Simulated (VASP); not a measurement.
Input of a VASP 6.6.1 run:

Contents of INCAR:

```
SYSTEM = Zn7NiO8
ALGO = Normal
EDIFF = 1E-6
ENCUT = 600
GGA = PS
GGA_COMPAT = .FALSE.
ISIF = 2
ISMEAR = 0
LASPH = .TRUE.
LCHARG = .FALSE.
LDAU = .TRUE.
LDAUJ = 0 0 0
LDAUL = 2 -1 -1
LDAUPRINT = 1
LDAUTYPE = 2
LDAUU = 5 0 0
LMAXMIX = 4
LREAL = .FALSE.
LWAVE = .FALSE.
NBANDS = 85
NELM = 200
PREC = Accurate
SIGMA = 0.05
```

File KPOINTS:

```
k-points
0
G
  3 3 3
  0 0 0
```

File POSCAR:

```
Zn7NiO8
1.0
    6.4988000000      0.0000000000      0.0000000000
   -3.2494000000      5.6281259000      0.0000000000
    0.0000000000      0.0000000000      5.2038000000
Ni Zn O
1 7 8
Direct
    0.1711442436      0.3442265405      0.9975657903
    0.1661220122      0.8365698428      0.0018530379
    0.6645900017      0.3286368664      0.0023652535
    0.6718986025      0.8343260602      0.0020780847
    0.3311933709      0.1653279439      0.5024117848
    0.3342082784      0.6668941578      0.4978944448
    0.8339697659      0.1641074406      0.5024586541
    0.8326818106      0.6628881811      0.5020889333
    0.1657110147      0.3316908470      0.3781868411
    0.1653369365      0.8320397833      0.3823755958
    0.6649576754      0.3288387269      0.3841259942
    0.6680943232      0.8311624173      0.3825016027
    0.3296106679      0.1684205842      0.8847626390
    0.3422667509      0.6824623194      0.8773912892
    0.8367368367      0.1657468211      0.8848614703
    0.8327290527      0.6622660622      0.8830653240
```

Potentials or basis: VASP PAW PBE potentials, release 64 (Ni, Zn, O).

Command:

```bash
$ cat potpaw_PBE.64/Ni/POTCAR potpaw_PBE.64/Zn/POTCAR potpaw_PBE.64/O/POTCAR > POTCAR
$ mpirun -np 1 vasp_std > vasp.out
```

Predict the largest force.

1.029 eV/Å.

What does it give for the pressure?

-2.5 GPa.

Forces on the atoms (eV/Å):
```
Ni  -0.062 -0.250  0.761
Zn   0.003 -0.067 -0.036
Zn  -0.007 -0.039 -0.057
Zn  -0.005 -0.065 -0.029
Zn   0.042 -0.026  0.074
Zn  -0.009  0.098  0.004
Zn  -0.039 -0.011  0.069
Zn   0.000 -0.034  0.020
O   -0.017 -0.405 -0.945
O    0.006  0.042  0.011
O   -0.001  0.009  0.000
O   -0.001  0.034  0.009
O    0.233  0.496  0.235
O   -0.030 -0.417 -0.403
O   -0.113  0.604  0.281
O    0.001  0.032  0.007
```

Caveat: the PAW data sets were made with another functional, which shifts forces and pressure a little; the run has no spin polarisation. Spin polarisation is off, so any magnetic state and its effect on volume and gap are missing.

The PBEsol+U single point behind this (16 atoms in its input) took 47 min on one MPI rank of Intel Xeon 8259CL. The host was shared with other jobs, which can slow a run.
